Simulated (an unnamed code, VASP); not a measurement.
## CuF in VASP and in the unnamed code

File POSCAR:

```
CuF
1.0
    2.7384616894      0.0000000000      0.0000000000
    0.0000000000      2.7384616894      0.0000000000
    0.0000000000      0.0000000000      2.7384616894
Cu F
1 1
Direct
    0.0000000000      0.0000000000      0.0000000000
    0.5000000000      0.5000000000      0.5000000000
```

Contents of INCAR.step1:

```
ALGO = Normal ; EDIFF = 1E-5
ENCUT = 520 ; GGA = PE
GGA_COMPAT = False ; ISIF = 2
ISMEAR = -1 ; LASPH = True
LCHARG = False ; LREAL = False
LWAVE = True ; NBANDS = 16
NELM = 120 ; PREC = Accurate
SIGMA = 0.02
```

Contents of INCAR.step2:

```
AEXX = 0.2 ; ALGO = Normal
EDIFF = 1E-6 ; ENCUT = 520
GGA = PE ; GGA_COMPAT = False
ISIF = 2 ; ISMEAR = -1
ISTART = 1 ; LASPH = True
LCHARG = False ; LHFCALC = True
LREAL = False ; LWAVE = False
NBANDS = 16 ; NELM = 120
PREC = Accurate ; PRECFOCK = Normal
SIGMA = 0.02
```

KPOINTS

```
k-points
0
Gamma
  4 4 4
```

Input for the unnamed code:

```yaml
crystal:
  lattice:
    - [2.7384616894, 0.0, 0.0]
    - [0.0, 2.7384616894, 0.0]
    - [0.0, 0.0, 2.7384616894]
  atoms:
    - { symbol: Cu, position: [0.0, 0.0, 0.0] }
    - { symbol: F, position: [0.5, 0.5, 0.5] }
kpoints:
  mp_grid: { grid: [4, 4, 4] }
hamiltonian:
  xc: { exchange: pbe, correlation: pbe, exx: { coeff: 0.2 } }
scf:
  occupations: { method: fermi_dirac, width: 0.02 }
  n_extra_bands: 4
output:
  forces: true
  stress: true
  eigenvalues: true
```

Alike in both runs: task single point; functional PBE-based global hybrid with 20 % exact exchange with a share of 0.2 of exact exchange; k mesh 4 × 4 × 4; occupations fermi-dirac, width 0.02 eV; no spin polarisation.

|  | VASP | unnamed code |
| --- | --- | --- |
| version | VASP 6.6.1 | unnamed code |
| potentials or method | VASP PAW PBE potentials, release 64 (Cu, F) | plane waves |
| plane-wave cutoff (eV) | 520 | 420 |
| valence electrons in the cell | 18 | 26 |

|  | VASP | unnamed code | unnamed code less VASP |
| --- | --- | --- | --- |
| pressure (GPa) | 3.3 | 3.4 | +0.15 |

VASP's potentials were made for PBE, not for PBE-based global hybrid with 20 % exact exchange. VASP's potentials hold 18 valence electrons a cell and the unnamed code's 26, so a difference there can come from the potentials and not from the codes. The unnamed code's warnings: filled band counts differ across k points, stress exchange threshold loose, stress scf threshold loose.

The k mesh is coarse, so the values compare programs but aren't converged.

Time and hardware:

- unnamed code: 5.1 s of wall time on 4 threads of an Arm Neoverse N1, started by `dft run input.yaml --threads 4 --pin off --max-ram 3686MiB --backend cpu --events-out ev --progress --plain --runs-dir out`.

Each time is that of a single run on a host shared with other jobs, which can slow it. A time includes anything else that the run computed. The unnamed code was a development build. These times show the scale of the cost.
